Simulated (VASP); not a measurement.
Runs of VASP 6.6.1 on Co. The structure is that of space group Fd-3m (No. 227), or close to it. The cells are those of the table. This isn't the form of Co at room conditions, which is hcp.

```tsv
potentials or basis	cell	cutoff (eV)	gap on the mesh (eV)	pressure (GPa)	moment (μB)
VASP PAW PBE potentials, release 64 (Co_sv)	a = 4.580 Å, angles 60.0°, 6 atoms	690	none	1.1	9.97
VASP PAW PBE potentials, release 64 (Co)	a = 4.520 Å, angles 60.0°, 6 atoms	520	none	10.3	9.78
VASP PAW PBE potentials, release 64 (Co)	a = 4.550 Å, angles 60.0°, 6 atoms	520	none	5.6	9.83
VASP PAW PBE potentials, release 64 (Co)	a = 4.489 Å, angles 60.0°, 6 atoms	520	none	(a)	9.74
VASP PAW PBE potentials, release 64 (Co)	a = 4.457 Å, angles 60.0°, 6 atoms	520	none	(b)	9.70
```

Alike in all rows: task single point; level PBE; spin collinear, ferromagnetic start; k mesh 7 × 7 × 7; smearing fermi-dirac 0.05 eV.

Problem. Fill in the values left out.

Solution. (a) 15.5; (b) 21.4.

Caveats: the cell stands under pressure (at least some runs).

A gap of «none» marks levels without a gap at the run's occupations.

The runs don't all hold the same shells in valence.

Cost: 5 timed runs behind this (PBE single point; inputs of 6 atoms) took 1.8 to 5.6 min of wall time each (median 1.9 min), on one MPI rank of AMD EPYC 9R45 (Zen 5) or Intel Xeon Platinum 8488C (Sapphire Rapids). Launch command: `mpirun -np 1 vasp_std > vasp.out`. The hosts were shared with other jobs, which can slow a run.
